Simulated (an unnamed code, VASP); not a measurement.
Al36H: VASP beside the unnamed code

Contents of INCAR:

```
SYSTEM = Al36H
PREC     = Accurate       ! precision mode
ENCUT    = 520            ! plane-wave cutoff, eV
EDIFF    = 1E-7           ! SCF threshold, eV
ISMEAR   = 0              ! smearing method
SIGMA    = 0.1            ! smearing width, eV
LREAL    = Auto         
LASPH    = .TRUE.         ! aspherical terms in the spheres
NELM     = 100            ! most SCF steps
ALGO     = Fast           ! electronic algorithm
ISIF     = 2              ! what is computed and relaxed
LWAVE    = .FALSE.        ! write WAVECAR
LCHARG   = .FALSE.        ! write CHGCAR
LDIPOL   = .TRUE.       
IDIPOL   = 3            
DIPOL    = 0.5 0.5 0.379
GGA      = PE             ! functional
IVDW     = 12             ! dispersion correction
NBANDS   = 78             ! bands
```

Contents of KPOINTS:

```
regular mesh
0
G
  6 6 1
  0 0 0
```

POSCAR

```
Al36H
1.0
    5.6288445221      0.0000000000      0.0000000000
   -2.8144222610      4.8747223501      0.0000000000
    0.0000000000      0.0000000000     35.8073562139
Al H
36 1
Direct
    0.1666666667      0.3333333333      0.1117088895
    0.1666666667      0.8333333333      0.1117088895
    0.6666666667      0.3333333333      0.1117088895
    0.6666666667      0.8333333333      0.1117088895
    0.0000000000      0.0000000000      0.1762280837
    0.0000000000      0.5000000000      0.1762280837
    0.5000000000      0.0000000000      0.1762280837
    0.5000000000      0.5000000000      0.1762280837
    0.3333333333      0.1666666667      0.2407472780
    0.3333333333      0.6666666667      0.2407472780
    0.8333333333      0.1666666667      0.2407472780
    0.8333333333      0.6666666667      0.2407472780
    0.0000000000      0.0000000000      0.3052664723
    0.0000000000      0.5000000000      0.3052664723
    0.5000000000      0.0000000000      0.3052664723
    0.5000000000      0.5000000000      0.3052664723
    0.1666666667      0.3333333333      0.3692823671
    0.1666666667      0.8333333333      0.3692823671
    0.6666666667      0.3333333333      0.3692823671
    0.6666666667      0.8333333333      0.3692823671
    0.0000000000      0.0000000000      0.4332765596
    0.0000000000      0.5000000000      0.4332765596
    0.5000000000      0.0000000000      0.4332765596
    0.5000000000      0.5000000000      0.4332765596
    0.3333333333      0.1666666667      0.4981718464
    0.3333333333      0.6666666667      0.4981718464
    0.8333333333      0.1666666667      0.4981718464
    0.8333333333      0.6666666667      0.4981718464
    0.0000000000      0.0000000000      0.5626837009
    0.0000000000      0.5000000000      0.5626837009
    0.5000000000      0.0000000000      0.5626837009
    0.5000000000      0.5000000000      0.5626837009
    0.1666666667      0.3333333333      0.6285679423
    0.1666666667      0.8333333333      0.6285679423
    0.6666666667      0.3333333333      0.6285679423
    0.6666666667      0.8333333333      0.6285679423
    0.1666666667      0.4166666667      0.7207277762
```

Input for the unnamed code:

```yaml
crystal:
  lattice:
    - [5.6288445221, 0.0, 0.0]
    - [-2.814422261, 4.8747223501, 0.0]
    - [0.0, 0.0, 35.8073562139]
  atoms:
    - { symbol: Al, position: [0.1666666667, 0.3333333333, 0.1117088895] }
    - { symbol: Al, position: [0.1666666667, 0.8333333333, 0.1117088895] }
    - { symbol: Al, position: [0.6666666667, 0.3333333333, 0.1117088895] }
    - { symbol: Al, position: [0.6666666667, 0.8333333333, 0.1117088895] }
    - { symbol: Al, position: [0.0, 0.0, 0.1762280837] }
    - { symbol: Al, position: [0.0, 0.5, 0.1762280837] }
    - { symbol: Al, position: [0.5, 0.0, 0.1762280837] }
    - { symbol: Al, position: [0.5, 0.5, 0.1762280837] }
    - { symbol: Al, position: [0.3333333333, 0.1666666667, 0.240747278] }
    - { symbol: Al, position: [0.3333333333, 0.6666666667, 0.240747278] }
    - { symbol: Al, position: [0.8333333333, 0.1666666667, 0.240747278] }
    - { symbol: Al, position: [0.8333333333, 0.6666666667, 0.240747278] }
    - { symbol: Al, position: [0.0, 0.0, 0.3052664723] }
    - { symbol: Al, position: [0.0, 0.5, 0.3052664723] }
    - { symbol: Al, position: [0.5, 0.0, 0.3052664723] }
    - { symbol: Al, position: [0.5, 0.5, 0.3052664723] }
    - { symbol: Al, position: [0.1666666667, 0.3333333333, 0.3692823671] }
    - { symbol: Al, position: [0.1666666667, 0.8333333333, 0.3692823671] }
    - { symbol: Al, position: [0.6666666667, 0.3333333333, 0.3692823671] }
    - { symbol: Al, position: [0.6666666667, 0.8333333333, 0.3692823671] }
    - { symbol: Al, position: [0.0, 0.0, 0.4332765596] }
    - { symbol: Al, position: [0.0, 0.5, 0.4332765596] }
    - { symbol: Al, position: [0.5, 0.0, 0.4332765596] }
    - { symbol: Al, position: [0.5, 0.5, 0.4332765596] }
    - { symbol: Al, position: [0.3333333333, 0.1666666667, 0.4981718464] }
    - { symbol: Al, position: [0.3333333333, 0.6666666667, 0.4981718464] }
    - { symbol: Al, position: [0.8333333333, 0.1666666667, 0.4981718464] }
    - { symbol: Al, position: [0.8333333333, 0.6666666667, 0.4981718464] }
    - { symbol: Al, position: [0.0, 0.0, 0.5626837009] }
    - { symbol: Al, position: [0.0, 0.5, 0.5626837009] }
    - { symbol: Al, position: [0.5, 0.0, 0.5626837009] }
    - { symbol: Al, position: [0.5, 0.5, 0.5626837009] }
    - { symbol: Al, position: [0.1666666667, 0.3333333333, 0.6285679423] }
    - { symbol: Al, position: [0.1666666667, 0.8333333333, 0.6285679423] }
    - { symbol: Al, position: [0.6666666667, 0.3333333333, 0.6285679423] }
    - { symbol: Al, position: [0.6666666667, 0.8333333333, 0.6285679423] }
    - { symbol: H, position: [0.1666666667, 0.4166666667, 0.7207277762] }
basis:
  ecutwfc: 420
kpoints:
  mp_grid: { grid: [6, 6, 1] }
hamiltonian:
  xc: pbe
  pseudopotentials: { kind: paw, paw: { folder: soft_1 } }
  dispersion: d3bj
scf:
  occupations: { method: gaussian, width: 0.1 }
output:
  forces: true
  eigenvalues: true
efield:
  axis: 3
  dipole_correction: true
  ramp_width: 0.04
```

Alike in both runs: task single point; functional PBE; dispersion D3(BJ); k mesh 6 × 6 × 1; occupations gaussian, width 0.1 eV; no spin polarisation.

|  | VASP | unnamed code |
| --- | --- | --- |
| version | VASP 6.6.1 | unnamed code |
| potentials or method | VASP PAW PBE potentials, release 64 (Al, H) | scalar-relativistic, plane waves, PAW |
| plane-wave cutoff (eV) | 520 | 420 |
| valence electrons in the cell | 109 | 109 |

|  | VASP | unnamed code | unnamed code less VASP |
| --- | --- | --- | --- |
| gap on the k mesh at the Fermi level (eV) | none | none | - |
| rms of the force components (eV/Å) | 0.101 | 0.101 | +0.0003 |

Atom by atom the forces differ by 0.001 eV/Å (rms over components). A gap of «none» marks a metal or a gap that the smearing closes.

Cost of the runs:

- unnamed code: 89 s of wall time on 2 threads of an Intel Xeon Platinum 8488C (Sapphire Rapids), started by `dft run input.yaml --threads 2 --pin off --max-ram 6144MiB --backend cpu --events-out ev --progress --plain --runs-dir out`.

Each time is that of a single run on a host shared with other jobs, which can slow it. A run may also have computed things that aren't shown. The unnamed code was a development build. These times show the scale of the cost.
